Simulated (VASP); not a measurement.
Write the native input for VASP 6.6.1 that does the following.

```yaml
Task: single point
Functional: PBE
Potentials_or_basis: VASP PAW PBE potentials, release 64 (Sn_d, Al)
Cutoff: 500 eV
k_mesh: 6 × 6 × 7
Occupations: fermi-dirac, width 0.05 eV
Spin: no spin polarisation
Dipole_correction: no
Further_INCAR_settings: ALGO = Normal; EDIFF = 1e-06; NBANDS = 16
```

The structure of AlSn lies in POSCAR:

```
AlSn
1.0
    4.1981056157     -0.0839621123      0.0000000000
   -2.1717661300      3.6776471671      0.0000000000
    0.0000000000      0.0000000000      3.3068470000
Sn Al
1 1
Direct
    0.3333333333      0.6666666667      0.5000000000
    0.0000000000      0.0000000000      0.0000000000
```

One way to write it, as run:

INCAR

```
PREC = Accurate
ENCUT = 500
EDIFF = 1E-6
ISMEAR = -1
SIGMA = 0.05
LREAL = F
LASPH = T
NELM = 120
ALGO = Normal
ISIF = 2
LWAVE = F
LCHARG = F
GGA = PE
NBANDS = 16
GGA_COMPAT = F
```

KPOINTS

```
regular mesh
0
Gamma
  6 6 7
```

Potentials or basis: VASP PAW PBE potentials, release 64 (Sn_d, Al).

The run is started by

```sh
$ cat potpaw_PBE.64/Sn_d/POTCAR potpaw_PBE.64/Al/POTCAR > POTCAR
$ mpirun -np 1 vasp_std > vasp.out
```

Results of the run:

```json
{"Pressure": "-0.2 GPa", "Largest force": "0.166 eV/Å", "Band gap on the k mesh": "zero (an odd number of electrons rules out a gap without spin polarisation)"}
```

Caveat: spin-orbit coupling is left out, which moves the levels of the heavy elements.

It took 77 s on 1 thread of Intel Xeon 8481C (shared host), peak memory 0.2 GiB.
